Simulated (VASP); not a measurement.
# Ta3AlN4 (Pmmm) in VASP: a series of runs

Ta3AlN4 is run at these levels: PBE; tasks: relaxation of cell and atoms, single point.

All numbers are computed with VASP 6.6.1; they aren't measurements. Logs are shortened: lines on timing, memory, paths and dates and some standing lists are left out, and cuts for length are marked.

### Step 1. The cell of the first run

It takes space group Pmmm (No. 47, orthorhombic). The conventional cell has a = 3.357 Å, b = 4.748 Å, c = 6.715 Å, α = 90.00°, β = 90.00°, γ = 90.00°. Ta (site symmetry mmm) has 6 N at 2.37 Å within 3.1 Å. Ta (site symmetry mm2) has 6 N at 2.37 Å within 3.1 Å. Al (site symmetry mmm) has 6 N at 2.37 Å within 3.1 Å. N (site symmetry mmm) has 6 Ta at 2.37 Å within 3.1 Å. Within 3.1 Å of N (site symmetry mm2) lie 4 Ta at 2.37 Å and 2 Al at 2.37 Å. Within 3.1 Å of N (site symmetry mmm) lie 2 Al at 2.37 Å and 4 Ta at 2.37 Å.

### Step 2. Relaxation of cell and atoms, PBE

Contents of INCAR:

```
SYSTEM = Ta3AlN4
PREC = Accurate ; ENCUT = 600
EDIFF = 1E-6 ; ISMEAR = 0
SIGMA = 0.1 ; LREAL = .False.
LASPH = .True. ; NELM = 80
ALGO = Normal ; ISIF = 3
LWAVE = .False. ; LCHARG = .False.
GGA = PE ; IBRION = 2
NSW = 90 ; EDIFFG = -0.04
```

Contents of KPOINTS:

```
regular mesh
0
Gamma
  6 4 4
  0 0 0
```

Contents of POSCAR:

```
Ta3AlN4
1.0
    3.3573092400      0.0000000000      0.0000000000
    0.0000000000      4.7479522600      0.0000000000
    0.0000000000      0.0000000000      6.7146184800
Ta Al N
3 1 4
Direct
    0.0000000000      0.0000000000      0.0000000000
    0.5000000000      0.5000000000      0.2500000000
    0.5000000000      0.5000000000      0.7500000000
    0.0000000000      0.0000000000      0.5000000000
    0.0000000000      0.5000000000      0.0000000000
    0.5000000000      0.0000000000      0.2500000000
    0.0000000000      0.5000000000      0.5000000000
    0.5000000000      0.0000000000      0.7500000000
```

Potentials or basis: VASP PAW PBE potentials, release 64 (Ta_pv, Al, N).

Run with:

```console
$ cat potpaw_PBE.64/Ta_pv/POTCAR potpaw_PBE.64/Al/POTCAR potpaw_PBE.64/N/POTCAR > POTCAR
$ mpirun -np 1 vasp_std > vasp.out
```

OUTCAR:

```text
SYSTEM = Ta3AlN4
   PREC = Accurate
   ENCUT = 600
   EDIFF = 1E-6
   ISMEAR = 0
   LREAL = .False.
   LASPH = .True.
   NELM = 80
   ISIF = 3
   GGA = PE
   IBRION = 2
   NSW = 90
   EDIFFG = -0.04

 ion  position               nearest neighbor table
   1  0.000  0.000  0.000-   5 2.37   5 2.37   8 2.37   6 2.37   6 2.37   8 2.37   3 3.36   3 3.36
                             2 3.36   3 3.36   2 3.36   2 3.36   2 3.36   3 3.36   4 3.36   4 3.36
   2  0.500  0.500  0.250-   6 2.37   6 2.37   7 2.37   5 2.37   5 2.37   7 2.37   4 3.36   4 3.36
                             1 3.36   4 3.36   1 3.36   1 3.36   1 3.36   4 3.36   3 3.36   3 3.36
   3  0.500  0.500  0.750-   8 2.37   8 2.37   5 2.37   7 2.37   5 2.37   7 2.37   4 3.36   4 3.36
                             1 3.36   4 3.36   1 3.36   1 3.36   1 3.36   4 3.36   2 3.36   2 3.36
   4  0.000  0.000  0.500-   7 2.37   7 2.37   8 2.37   6 2.37   6 2.37   8 2.37   3 3.36   3 3.36
                             2 3.36   3 3.36   2 3.36   2 3.36   2 3.36   3 3.36   1 3.36   1 3.36
   5  0.000  0.500  0.000-   1 2.37   1 2.37   3 2.37   2 2.37   2 2.37   3 2.37
   6  0.500  0.000  0.250-   2 2.37   2 2.37   4 2.37   1 2.37   1 2.37   4 2.37
   7  0.000  0.500  0.500-   4 2.37   4 2.37   2 2.37   3 2.37   2 2.37   3 2.37
   8  0.500  0.000  0.750-   3 2.37   3 2.37   4 2.37   1 2.37   1 2.37   4 2.37

  LATTYP: Found a simple orthorhombic cell.
 ALAT       =     3.3573092400
 B/A-ratio  =     1.4142135623
 C/A-ratio  =     2.0000000000

  Lattice vectors:

 A1 = (   3.3573092400,   0.0000000000,   0.0000000000)
 A2 = (   0.0000000000,   4.7479522600,   0.0000000000)
 A3 = (   0.0000000000,   0.0000000000,   6.7146184800)

Analysis of symmetry for initial positions (statically):
=====================================================================
 Subroutine PRICEL returns:
 Original cell was already a primitive cell.

 Routine SETGRP: Setting up the symmetry group for a
 simple orthorhombic supercell.

 Subroutine GETGRP returns: Found  8 space group operations
 (whereof  8 operations were pure point group operations)
 out of a pool of  8 trial point group operations.

The static configuration has the point symmetry D_2h.

Analysis of symmetry for dynamics (positions and initial velocities):
=====================================================================
 Subroutine PRICEL returns:
 Original cell was already a primitive cell.

 Routine SETGRP: Setting up the symmetry group for a
 simple orthorhombic supercell.

 Subroutine GETGRP returns: Found  8 space group operations
 (whereof  8 operations were pure point group operations)
 out of a pool of  8 trial point group operations.

The dynamic configuration has the point symmetry D_2h.

 Subroutine INISYM returns: Found  8 space group operations
[... 131 lines left out ...]
  Fermi-wavevector in a.u.,A,eV,Ry     =   1.319161  2.492853 23.676667  1.740186
  Thomas-Fermi vector in A             =   2.449079
   LORBIT       =      0    0 simple, 1 ext, 2 COOP (PROOUT), +10 PAW based schemes
   GGA     = PE    functional components
   LHFCALC =     F    Hartree Fock is set to
   AEXX    =    0.0000 exact exchange contribution
   IVDW    =     0    specifies the selected vdW correction
   LEPSILON=     F    determine dielectric tensor
   LRPA    =     F    only Hartree local field effects (RPA)
 conjugate gradient relaxation of ions
 non-spin polarized calculation
 Gauss-broadening in eV      SIGMA  =   0.10
  energy-cutoff  :      600.00
  volume of cell :      107.03
 maximum number of plane-waves:      3601
 NGX is ok and might be reduce to    28

--------------------------------------- Ionic step        1  -------------------------------------------

 number of electron      55.9999993 magnetization

 Free energy of the ion-electron system (eV)
  ---------------------------------------------------
  ext. energy  EPLUGINS =         0.00000000
  ---------------------------------------------------
  free energy    TOTEN  =       -74.94188079 eV

  energy without entropy =      -74.91145315  energy(sigma->0) =      -74.92666697

------------------------ aborting loop because EDIFF is reached ----------------------------------------

  FORCE on cell =-STRESS in cart. coord.  units (eV):
  Direction    XX          YY          ZZ          XY          YZ          ZX
  --------------------------------------------------------------------------------------
  -------------------------------------------------------------------------------------
  Total      -27.8681245    -29.8193613    -24.1231818      0.0000000      0.0000000      0.0000000
  in kB     -417.1567680   -446.3647476   -361.0988805      0.0000000      0.0000000      0.0000000
  external PRESSURE =    -408.2067987 kB  Pullay stress =       0.0000000 kB
[... 107 lines left out ...]
  FREE ENERGIE OF THE ION-ELECTRON SYSTEM (eV)
  ---------------------------------------------------
  free  energy   TOTEN  =       -78.7390926380 eV

  energy  without entropy=      -78.7203216563  energy(sigma->0) =      -78.72970715

 E-fermi :  10.1601     XC(G=0): -13.1697

 val. band max:       10.1545720351   @ k =   0.5000   0.0000   0.2500
 cond. band min:      10.1906245814   @ k =   0.3333   0.0000   0.0000
 fundamental gap:      0.0360525463
 Fermi energy:        10.1601159537

 k-point     1 :       0.0000    0.0000    0.0000
  band No.  band energies     occupation
      1     -26.2813      2.00000
      2     -26.2736      2.00000
      3     -25.9695      2.00000
      4     -25.9498      2.00000
      5     -25.7439      2.00000
      6     -25.6953      2.00000
[... 853 lines left out ...]
     32      13.0750      0.00000
     33      13.0866      0.00000

 [... further k-points ...]

[... ionic steps 4 to 13 ...]

--------------------------------------- Ionic step       14  -------------------------------------------

 number of electron      55.9999997 magnetization

------------------------ aborting loop because EDIFF is reached ----------------------------------------
[... 79 lines left out ...]
--------------------------------------- Ionic step       16  -------------------------------------------

 number of electron      55.9999997 magnetization

 Free energy of the ion-electron system (eV)
  ---------------------------------------------------
  ext. energy  EPLUGINS =         0.00000000
  ---------------------------------------------------
  free energy    TOTEN  =       -79.61023830 eV

  energy without entropy =      -79.59841559  energy(sigma->0) =      -79.60432695

 E-fermi :   9.7749     XC(G=0): -13.0390

 val. band max:        9.7652577035   @ k =   0.0000   0.2500   0.2500
 cond. band min:       9.8530605362   @ k =   0.3333   0.2500   0.5000
 fundamental gap:      0.0878028328
 Fermi energy:         9.7748992769

 k-point     1 :       0.0000    0.0000    0.0000
  band No.  band energies     occupation
      1     -26.5471      2.00000
      2     -26.5464      2.00000
      3     -26.3170      2.00000
      4     -26.2761      2.00000
      5     -26.0805      2.00000
      6     -26.0036      2.00000
[... 890 lines left out ...]
  FREE ENERGIE OF THE ION-ELECTRON SYSTEM (eV)
  ---------------------------------------------------
  free  energy   TOTEN  =       -79.6102383013 eV

  energy  without entropy=      -79.5984155916  energy(sigma->0) =      -79.60432695

 reached required accuracy - stopping structural energy minimisation
```

CONTCAR:

```text
Ta3AlN4
   1.00000000000000
     2.9525954034632016   -0.0000000000000000    0.0000000000000000
     0.0000000000000000    4.3461630207650588    0.0000000000000000
     0.0000000000000000    0.0000000000000000    6.4442628607558685
  Ta              Al              N
     3     1     4
Direct
     0.0000000000000000    0.0000000000000000    0.0000000000000000
     0.5000000000000000    0.5000000000000000    0.2500467914668274
     0.5000000000000000    0.5000000000000000    0.7499532085331728
     0.0000000000000000    0.0000000000000000    0.5000000000000000
     1.0000000000000000    0.5000000000000000    0.0000000000000000
     0.5000000000000000    0.0000000000000000    0.2860432475086826
     1.0000000000000000    0.5000000000000000    0.5000000000000000
     0.5000000000000000    0.0000000000000000    0.7139567524913173

  0.00000000E+00  0.00000000E+00  0.00000000E+00
  0.00000000E+00  0.00000000E+00  0.00000000E+00
  0.00000000E+00  0.00000000E+00  0.00000000E+00
  0.00000000E+00  0.00000000E+00  0.00000000E+00
  0.00000000E+00  0.00000000E+00  0.00000000E+00
  0.00000000E+00  0.00000000E+00  0.00000000E+00
  0.00000000E+00  0.00000000E+00  0.00000000E+00
  0.00000000E+00  0.00000000E+00  0.00000000E+00
```

It took 14 min on 1 thread of Intel Xeon 6975P-C (Granite Rapids), shared host; peak memory 0.34 GiB.

What came out:

```
Free energy                           : -79.6102 eV
Relaxed volume                        : 10.34 Å³/atom
Relaxed cell                          : a = 2.953 Å, b = 4.346 Å, c = 6.444 Å, α = 90.00°, β = 90.00°, γ = 90.00°
Space group after relaxing (to 0.1 Å) : Pmmm (No. 47)
Pressure after relaxing               : -0.1 GPa
Largest force after relaxing          : 0.014 eV/Å
Band gap on the k mesh                : zero (bands 28 and 29 overlap by 2.17 eV)
```

Forces in eV/Å, atoms in the order of the input:
```
Ta   0.000  0.000  0.000
Ta   0.000  0.000 -0.014
Ta   0.000  0.000  0.014
Al   0.000  0.000  0.000
N    0.000  0.000  0.000
N    0.000  0.000 -0.006
N    0.000  0.000  0.000
N    0.000  0.000  0.006
```

Final structure:
```
Ta Al N
1.0
     2.95260    0.00000    0.00000
     0.00000    4.34616    0.00000
     0.00000    0.00000    6.44426
Ta Al N
3 1 4
Direct
  0.00000 0.00000 0.00000
  0.50000 0.50000 0.25005
  0.50000 0.50000 0.74995
  0.00000 0.00000 0.50000
  0.00000 0.50000 0.00000
  0.50000 0.00000 0.28604
  0.00000 0.50000 0.50000
  0.50000 0.00000 0.71396
```

Levels at points of the mesh, in eV from the Fermi level:
| k point | band 25 | band 26 | band 27 | band 28 | band 29 | band 30 | band 31 | band 32 |
| --- | --- | --- | --- | --- | --- | --- | --- | --- |
| (0.00, 0.00, 0.00) | -3.17 | -3.17 | -2.28 | -1.86 | -0.64 | 0.89 | 1.03 | 1.08 |
| (0.50, 0.00, 0.00) | -4.59 | -4.50 | -4.01 | 0.56 | 0.57 | 0.98 | 2.16 | 2.42 |
| (0.00, 0.50, 0.00) | -4.14 | -3.93 | -2.80 | 0.78 | 1.24 | 1.37 | 1.53 | 1.57 |
| (0.50, 0.50, 0.00) | -4.87 | -0.34 | -0.26 | 0.29 | 0.65 | 0.88 | 2.08 | 3.00 |
| (0.00, 0.00, 0.50) | -3.68 | -2.87 | -1.67 | -1.40 | -0.54 | -0.28 | 0.78 | 0.81 |
| (0.50, 0.00, 0.50) | -4.34 | -3.54 | -2.88 | -1.30 | -0.57 | 2.56 | 2.58 | 3.27 |
| (0.00, 0.50, 0.50) | -4.28 | -1.99 | -1.65 | -1.62 | 0.96 | 1.10 | 2.07 | 2.34 |
| (0.50, 0.50, 0.50) | -4.26 | -0.35 | 0.21 | 0.47 | 0.54 | 0.86 | 1.01 | 2.55 |

Caveat: the volume moved by over 15 % at a fixed basis, so the end points are rough; spin-orbit coupling is left out, which moves the levels of the heavy elements.

### Step 3. Single point, PBE

This run uses another cell than the first one, of 10.32 Å³/atom.

Contents of INCAR:

```
PREC = Accurate
ENCUT = 520
EDIFF = 1E-6
ISMEAR = 0
SIGMA = 0.1
LREAL = False
LASPH = True
NELM = 100
ALGO = Normal
ISIF = 2
LWAVE = False
LCHARG = False
GGA = PE
NBANDS = 38
```

Contents of KPOINTS:

```
regular mesh
0
Gamma
  12 10 6
```

Contents of POSCAR:

```
Ta3AlN4
1.0
    2.9664570282      0.0000000000      0.0000000000
    0.0000000000      4.3542477638      0.0000000000
    0.0000000000      0.0000000000      6.3888059760
Ta Al N
3 1 4
Direct
    0.0000000000      0.0000000000      0.0000000000
    0.5000000000      0.5000000000      0.2455923774
    0.5000000000      0.5000000000      0.7544076226
    0.0000000000      0.0000000000      0.5000000000
    0.0000000000      0.5000000000      0.0000000000
    0.5000000000      0.0000000000      0.2852419812
    0.0000000000      0.5000000000      0.5000000000
    0.5000000000      0.0000000000      0.7147580188
```

Potentials or basis: VASP PAW PBE potentials, release 64 (Ta_pv, Al, N).

Run with:

```console
$ cat potpaw_PBE.64/Ta_pv/POTCAR potpaw_PBE.64/Al/POTCAR potpaw_PBE.64/N/POTCAR > POTCAR
$ mpirun -np 1 vasp_std > vasp.out
```

It took 3.4 min on 1 thread of Intel Xeon 6975P-C (Granite Rapids), shared host; peak memory 0.5 GiB.

Results (log left out):

| Quantity | Value |
| --- | --- |
| Free energy | -79.6080 eV |
| Pressure | 0.5 GPa |
| Largest force | 0.030 eV/Å |
| Band gap on the k mesh | zero (bands 28 and 29 overlap by 2.20 eV) |

Forces in eV/Å, atoms in the order of the input:
```
Ta   0.000  0.000  0.000
Ta   0.000  0.000  0.006
Ta   0.000  0.000 -0.006
Al   0.000  0.000  0.000
N    0.000  0.000  0.000
N    0.000  0.000  0.030
N    0.000  0.000  0.000
N    0.000  0.000 -0.030
```

Levels at points of the mesh, in eV from the Fermi level:
```
           k point  band 24  band 25  band 26  band 27  band 28  band 29  band 30  band 31  band 32  band 33
(0.00, 0.00, 0.00)    -3.58    -3.15    -3.15    -2.21    -1.74    -0.82     0.90     0.94     0.97     1.02
(0.50, 0.00, 0.00)    -4.74    -4.63    -4.48    -4.06     0.65     0.66     1.09     2.33     2.53     2.64
(0.00, 0.50, 0.00)    -4.59    -4.13    -3.87    -2.75     1.01     1.24     1.33     1.54     1.58     2.18
(0.50, 0.50, 0.00)    -5.80    -4.79    -0.52    -0.30     0.25     0.72     0.81     2.07     3.07     3.19
(0.00, 0.00, 0.50)    -4.40    -3.73    -2.89    -1.38    -1.35    -0.73    -0.30     0.76     0.77     1.30
(0.50, 0.00, 0.50)    -5.10    -4.34    -3.64    -2.91    -1.17    -0.42     2.69     2.74     3.09     3.23
(0.00, 0.50, 0.50)    -4.48    -4.32    -1.88    -1.81    -1.32     0.98     1.10     2.02     2.24     2.28
(0.50, 0.50, 0.50)    -5.29    -4.17    -0.41     0.16     0.37     0.37     0.95     1.03     2.75     2.92
```

Caveat: spin-orbit coupling is left out, which moves the levels of the heavy elements.

The gap in the log of VASP goes by the Fermi energy; the results here count the filled bands.